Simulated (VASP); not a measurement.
# C (P6_3/mmc) in VASP: further runs, part 2 of 2

VASP 6.6.1. Earlier steps stand in the parts before.

## 4. Single point, LDA (atoms displaced along a vibrational mode)

File INCAR:

```
SYSTEM = C
  ALGO = Normal
  EDIFF = 1E-6
  ENCUT = 1300
  GGA_COMPAT = .FALSE.
  ISIF = 2
  ISMEAR = 0
  LASPH = .TRUE.
  LCHARG = .FALSE.
  LREAL = .FALSE.
  LWAVE = .FALSE.
  NBANDS = 26
  NELM = 120
  PREC = Accurate
  SIGMA = 0.05
```

File KPOINTS:

```
k-points
0
G
  12 12 4
  0 0 0
```

File POSCAR:

```
C
1.0
    2.4896249417      0.0000000000      0.0000000000
   -1.2448124708      2.1560784454      0.0000000000
    0.0000000000      0.0000000000      8.2142660865
C
8
Direct
    0.0000000000      0.0000000000      0.0943974049
    0.0000000000      0.0000000000      0.5943974049
    0.0000000000      0.0000000000      0.4056025951
    0.0000000000      0.0000000000      0.9056025951
    0.3333333333      0.6666666667      0.1544085368
    0.6666666667      0.3333333333      0.6544085368
    0.3333333333      0.6666666667      0.3455914632
    0.6666666667      0.3333333333      0.8455914632
```

Potentials or basis: VASP PAW LDA potentials, release 64 (C_h).

On the command line:

```bash
$ cat potpaw_LDA.64/C_h/POTCAR > POTCAR
$ mpirun -np 1 vasp_std > vasp.out
```

OUTCAR:

```text
SYSTEM = C
   EDIFF = 1E-6
   ENCUT = 1300
   ISIF = 2
   ISMEAR = 0
   LASPH = .TRUE.
   LREAL = .FALSE.
   NELM = 120
   PREC = Accurate

 ion  position               nearest neighbor table
   1  0.000  0.000  0.094-   5 1.52   5 1.52   5 1.52
   2  0.000  0.000  0.594-   6 1.52   6 1.52   6 1.52
   3  0.000  0.000  0.406-   7 1.52   7 1.52   7 1.52
   4  0.000  0.000  0.906-   8 1.52   8 1.52   8 1.52
   5  0.333  0.667  0.154-   1 1.52   1 1.52   1 1.52
   6  0.667  0.333  0.654-   2 1.52   2 1.52   2 1.52
   7  0.333  0.667  0.346-   3 1.52   3 1.52   3 1.52
   8  0.667  0.333  0.846-   4 1.52   4 1.52   4 1.52

  LATTYP: Found a hexagonal cell.
 ALAT       =     2.4896249417
 C/A-ratio  =     3.2993990175

  Lattice vectors:

 A1 = (   2.4896249417,   0.0000000000,   0.0000000000)
 A2 = (  -1.2448124708,   2.1560784454,   0.0000000000)
 A3 = (   0.0000000000,   0.0000000000,   8.2142660865)

Analysis of symmetry for initial positions (statically):
=====================================================================
 Subroutine PRICEL returns:
 Original cell was already a primitive cell.

 Routine SETGRP: Setting up the symmetry group for a
 hexagonal supercell.

 Subroutine GETGRP returns: Found 24 space group operations
 (whereof 12 operations were pure point group operations)
 out of a pool of 24 trial point group operations.

The static configuration has the point symmetry D_3d.
 The point group associated with its full space group is D_6h.

Analysis of symmetry for dynamics (positions and initial velocities):
=====================================================================
 Subroutine PRICEL returns:
 Original cell was already a primitive cell.

 Routine SETGRP: Setting up the symmetry group for a
 hexagonal supercell.

 Subroutine GETGRP returns: Found 24 space group operations
 (whereof 12 operations were pure point group operations)
 out of a pool of 24 trial point group operations.

[... 132 lines left out ...]
     AMIX     =   0.40;   BMIX     =  1.00
     AMIX_MAG =   1.60;   BMIX_MAG =  1.00
  volume/ion in A,a.u.               =       5.51        37.19
  Fermi-wavevector in a.u.,A,eV,Ry     =   1.471191  2.780148 29.448492  2.164403
  Thomas-Fermi vector in A             =   2.586357
   LORBIT       =      0    0 simple, 1 ext, 2 COOP (PROOUT), +10 PAW based schemes
   GGA     = CA    functional components
   LHFCALC =     F    Hartree Fock is set to
   AEXX    =    0.0000 exact exchange contribution
   IVDW    =     0    specifies the selected vdW correction
   LEPSILON=     F    determine dielectric tensor
   LRPA    =     F    only Hartree local field effects (RPA)
 non-spin polarized calculation
 Gauss-broadening in eV      SIGMA  =   0.05
  energy-cutoff  :     1300.00
  volume of cell :       44.09
 maximum number of plane-waves:      4764
 NGX is ok and might be reduce to    30

 number of electron      32.0000001 magnetization

 Free energy of the ion-electron system (eV)
  ---------------------------------------------------
  ext. energy  EPLUGINS =         0.00000000
  ---------------------------------------------------
  free energy    TOTEN  =       -80.96264484 eV

  energy without entropy =      -80.96264484  energy(sigma->0) =      -80.96264484

 E-fermi :  11.9148     XC(G=0): -13.7895

 val. band max:       11.5988242000   @ k =   0.0000   0.0000   0.0000
 cond. band min:      16.0327116209   @ k =   0.4167   0.0000   0.0000
 fundamental gap:      4.4338874209
 Fermi energy:        11.9147753486

 k-point     1 :       0.0000    0.0000    0.0000
  band No.  band energies     occupation
      1     -10.3990      2.00000
      2      -8.7088      2.00000
      3      -8.6367      2.00000
      4      -4.5629      2.00000
      5      -2.2438      2.00000
      6       4.6547      2.00000
[... 685 lines left out ...]
     25      22.3182      0.00000
     26      23.8401      0.00000

 [... further k-points ...]
[... 5 lines left out ...]
  --------------------------------------------------------------------------------------
  -------------------------------------------------------------------------------------
  Total        0.4960311      0.4960311      0.1333475      0.0000000     -0.0000000     -0.0000000
  in kB       18.0240434     18.0240434      4.8453857      0.0000000     -0.0000000     -0.0000000
  external PRESSURE =      13.6311575 kB  Pullay stress =       0.0000000 kB

 VOLUME and BASIS-vectors are now :
 -----------------------------------------------------------------------------
  energy-cutoff  :     1300.00
  volume of cell :       44.09
      direct lattice vectors                 reciprocal lattice vectors
     2.489624942  0.000000000  0.000000000     0.401666927  0.231902508  0.000000000
    -1.244812471  2.156078445  0.000000000     0.000000000  0.463805017  0.000000000
     0.000000000  0.000000000  8.214266087     0.000000000  0.000000000  0.121739421

 POSITION                                       TOTAL-FORCE (eV/Angst)
 -----------------------------------------------------------------------------------
      0.00000      0.00000      0.77541         0.000000      0.000000     -0.872997
      0.00000      0.00000      4.88254        -0.000000     -0.000000     -0.872997
      0.00000      0.00000      3.33173         0.000000      0.000000      0.872997
      0.00000      0.00000      7.43886        -0.000000     -0.000000      0.872997
     -0.00000      1.43739      1.26835         0.000000     -0.000000      0.684133
      1.24481      0.71869      5.37549        -0.000000      0.000000      0.684133
     -0.00000      1.43739      2.83878         0.000000     -0.000000     -0.684133
      1.24481      0.71869      6.94591        -0.000000      0.000000     -0.684133
 -----------------------------------------------------------------------------------
    total drift:                               -0.000000      0.000000      0.000000

  FREE ENERGIE OF THE ION-ELECTRON SYSTEM (eV)
  ---------------------------------------------------
  free  energy   TOTEN  =       -80.9626448382 eV

  energy  without entropy=      -80.9626448382  energy(sigma->0) =      -80.96264484
```

stdout:

```text
POSCAR found type information on POSCAR C
 POSCAR found :  1 types and       8 ions
 scaLAPACK will be used
 LDA part: xc-table for (Slater(with rela. corr.)+CA(PZ))
 , standard interpolation
 POSCAR, INCAR and KPOINTS ok, starting setup
 FFT: planning ... GRIDC
 FFT: planning ... GRID_SOFT
 FFT: planning ... GRID
 WAVECAR not read
 entering main loop
```

It took 2 min on 1 thread of AMD EPYC 9R45 (Zen 5), shared host; peak memory 0.29 GiB.

Results:

| Property | Result |
| --- | --- |
| Free energy | -80.9626 eV |
| Pressure | 1.4 GPa |
| Largest force | 0.873 eV/Å |
| Band gap on the k mesh | 4.43 eV (least direct gap 5.02 eV) |

Forces in eV/Å, atoms in the order of the input:
```
C    0.000  0.000 -0.873
C    0.000  0.000 -0.873
C    0.000  0.000  0.873
C    0.000  0.000  0.873
C    0.000  0.000  0.684
C    0.000  0.000  0.684
C    0.000  0.000 -0.684
C    0.000  0.000 -0.684
```

Levels at points of the mesh, in eV from the valence-band top:
```tsv
k point	band 12	band 13	band 14	band 15	band 16	band 17	band 18	band 19	band 20	band 21
(0.00, 0.00, 0.00)	-1.98	-1.98	-0.33	-0.33	0.00	5.02	5.33	5.33	7.00	7.00
(0.50, 0.00, 0.00)	-5.38	-5.31	-4.74	-3.74	-3.36	4.46	5.48	5.82	5.85	6.57
(0.00, 0.00, 0.50)	-2.60	-0.94	-0.94	-0.94	-0.94	6.05	6.05	6.05	6.05	6.47
(0.50, 0.00, 0.50)	-6.37	-4.80	-4.80	-4.04	-4.04	4.79	4.79	6.92	6.92	7.36
```

Caveat: the cell differs from its parent crystal (atoms displaced along a vibrational mode). A k mesh can miss the band edges.

## 5. Single point, LDA (atoms displaced along a vibrational mode, the cell strained)

File INCAR:

```
PREC = Accurate
ENCUT = 520
EDIFF = 1E-7
ISMEAR = 0
SIGMA = 0.05
LREAL = F
LASPH = T
NELM = 80
ALGO = Normal
ISIF = 2
LWAVE = F
LCHARG = F
GGA = CA
NBANDS = 26
```

File KPOINTS:

```
regular mesh
0
Gamma
  12 12 4
```

File POSCAR:

```
C
1.0
    2.4024880687      0.0000000000      0.0000000000
   -1.2012440343      2.0806156998      0.0000000000
    0.0000000000      0.0000000000      8.7892647126
C
8
Direct
    0.0000000000      0.0000000000      0.0914756587
    0.0000000000      0.0000000000      0.5914756587
    0.0000000000      0.0000000000      0.4085243413
    0.0000000000      0.0000000000      0.9085243413
    0.3333333333      0.6666666667      0.1566801912
    0.6666666667      0.3333333333      0.6566801912
    0.3333333333      0.6666666667      0.3433198088
    0.6666666667      0.3333333333      0.8433198088
```

Potentials or basis: VASP PAW LDA potentials, release 64 (C).

On the command line:

```bash
$ cat potpaw_LDA.64/C/POTCAR > POTCAR
$ mpirun -np 1 vasp_std > vasp.out
```

Wall time 30 s (1 thread of Intel Xeon 6975P-C (Granite Rapids), shared host); peak memory 0.16 GiB.

It converged, with:

| Quantity | Value |
| --- | --- |
| Free energy | -79.6585 eV |
| Pressure | 7.4 GPa |
| Largest force | 0.925 eV/Å |
| Band gap on the k mesh | 2.78 eV |

Forces on the atoms (eV/Å):
```
C    0.000  0.000  0.925
C    0.000  0.000  0.925
C    0.000  0.000 -0.925
C    0.000  0.000 -0.925
C    0.000  0.000 -0.717
C    0.000  0.000 -0.717
C    0.000  0.000  0.717
C    0.000  0.000  0.717
```

Stress tensor (GPa, compression positive):
```
 49.75   0.00   0.00
  0.00  49.75   0.00
  0.00   0.00 -77.43
```

Levels at points of the mesh, in eV from the valence-band top:
| k point | band 13 | band 14 | band 15 | band 16 | band 17 | band 18 | band 19 | band 20 |
| --- | --- | --- | --- | --- | --- | --- | --- | --- |
| (0.00, 0.00, 0.00) | -1.29 | -1.29 | 0.00 | 0.00 | 2.78 | 6.06 | 6.06 | 7.62 |
| (0.50, 0.00, 0.00) | -5.00 | -4.90 | -4.47 | -3.47 | 3.88 | 4.81 | 5.83 | 6.55 |
| (0.00, 0.00, 0.50) | -0.45 | -0.45 | -0.45 | -0.45 | 5.50 | 5.50 | 6.64 | 6.64 |
| (0.50, 0.00, 0.50) | -5.39 | -5.39 | -3.96 | -3.96 | 5.25 | 5.25 | 5.95 | 5.95 |

Caveat: the cell differs from its parent crystal (atoms displaced along a vibrational mode, the cell strained); the stress differs along the axes, from -77 to 50 GPa. A k mesh can miss the band edges.

## 6. Single point, LDA (atoms displaced along a vibrational mode, the cell strained)

File INCAR:

```
ALGO = Normal ; EDIFF = 1E-6
ENCUT = 1300 ; GGA_COMPAT = F
ISIF = 2 ; ISMEAR = 0
LASPH = T ; LCHARG = T
LELF = T ; LREAL = F
LVHAR = T ; LWAVE = F
NBANDS = 26 ; NELM = 120
PREC = Accurate ; SIGMA = 0.05
```

File KPOINTS:

```
k-points
0
Gamma
  12 12 4
```

File POSCAR:

```
C
1.0
    2.5186290723      0.0000000000      0.0000000000
   -1.2593145361      2.1811967593      0.0000000000
    0.0000000000      0.0000000000      8.0228736867
C
8
Direct
    0.0000000000      0.0000000000      0.0943974049
    0.0000000000      0.0000000000      0.5943974049
    0.0000000000      0.0000000000      0.4056025951
    0.0000000000      0.0000000000      0.9056025951
    0.3333333333      0.6666666667      0.1544085368
    0.6666666667      0.3333333333      0.6544085368
    0.3333333333      0.6666666667      0.3455914632
    0.6666666667      0.3333333333      0.8455914632
```

Potentials or basis: VASP PAW LDA potentials, release 64 (C_h).

On the command line:

```bash
$ cat potpaw_LDA.64/C_h/POTCAR > POTCAR
$ mpirun -np 1 vasp_std > vasp.out
```

It took 3.3 min on 1 thread of Intel Xeon Platinum 8375C at 2.90GHz (Ice Lake), shared host; peak memory 0.32 GiB.

It converged, with:

| Property | Result |
| --- | --- |
| Free energy | -80.8282 eV |
| Pressure | 1.7 GPa |
| Largest force | 0.795 eV/Å |
| Band gap on the k mesh | 4.01 eV (least direct gap 4.97 eV) |

Forces in eV/Å, atoms in the order of the input:
```
C    0.000  0.000 -0.795
C    0.000  0.000 -0.795
C    0.000  0.000  0.795
C    0.000  0.000  0.795
C    0.000  0.000  0.510
C    0.000  0.000  0.510
C    0.000  0.000 -0.510
C    0.000  0.000 -0.510
```

Stress tensor (GPa, compression positive):
```
-12.71   0.00   0.00
  0.00 -12.71   0.00
  0.00   0.00  30.66
```

Levels at points of the mesh, in eV from the valence-band top:
| k point | band 14 | band 15 | band 16 | band 17 | band 18 | band 19 |
| --- | --- | --- | --- | --- | --- | --- |
| (0.00, 0.00, 0.00) | -0.26 | -0.26 | 0.00 | 4.97 | 4.97 | 5.88 |
| (0.50, 0.00, 0.00) | -4.51 | -3.64 | -3.15 | 4.01 | 5.50 | 5.59 |
| (0.00, 0.00, 0.50) | -0.99 | -0.99 | -0.99 | 5.79 | 5.79 | 5.79 |
| (0.50, 0.00, 0.50) | -4.74 | -3.94 | -3.94 | 4.38 | 4.38 | 7.11 |

Caveat: the cell differs from its parent crystal (atoms displaced along a vibrational mode, the cell strained); the stress differs along the axes, from -13 to 31 GPa. A k mesh can miss the band edges.

## 7. Overview

```csv
potentials or basis,cell,cutoff (eV),gap on the mesh (eV),pressure (GPa),largest force (eV/Å)
"VASP PAW LDA potentials, release 64 (C)","a = 2.402, b = 2.402, c = 8.789 Å, angles 90.0, 90.0, 120.0°, 8 atoms, atomic positions A",520,2.13,3.0,4.59
"VASP PAW LDA potentials, release 64 (C)","a = 2.402, b = 2.402, c = 8.789 Å, angles 90.0, 90.0, 120.0°, 8 atoms, atomic positions B",520,3.04,4.4,2.62
"VASP PAW LDA potentials, release 64 (C_h)","a = 2.490, b = 2.490, c = 8.214 Å, angles 90.0, 90.0, 120.0°, 8 atoms, atomic positions C",1300,4.43,1.4,0.87
"VASP PAW LDA potentials, release 64 (C)","a = 2.402, b = 2.402, c = 8.789 Å, angles 90.0, 90.0, 120.0°, 8 atoms, atomic positions D",520,2.78,7.4,0.92
"VASP PAW LDA potentials, release 64 (C_h)","a = 2.519, b = 2.519, c = 8.023 Å, angles 90.0, 90.0, 120.0°, 8 atoms, atomic positions C",1300,4.01,1.7,0.80
```

Alike in all rows: task single point; level LDA; no spin polarisation; k mesh 12 × 12 × 4; smearing gaussian 0.05 eV.

Caveats: forces of over 1 eV/Å act on the atoms, so gaps and moduli don't describe the material at rest (at least some runs); the stress differs along the axes, from -86 to 48 GPa (at least some runs); the stress differs along the axes, from -83 to 48 GPa (at least some runs); the stress differs along the axes, from -77 to 50 GPa (at least some runs); the stress differs along the axes, from -13 to 31 GPa (at least some runs).

Absolute energies hang on the potentials; compare differences alone.
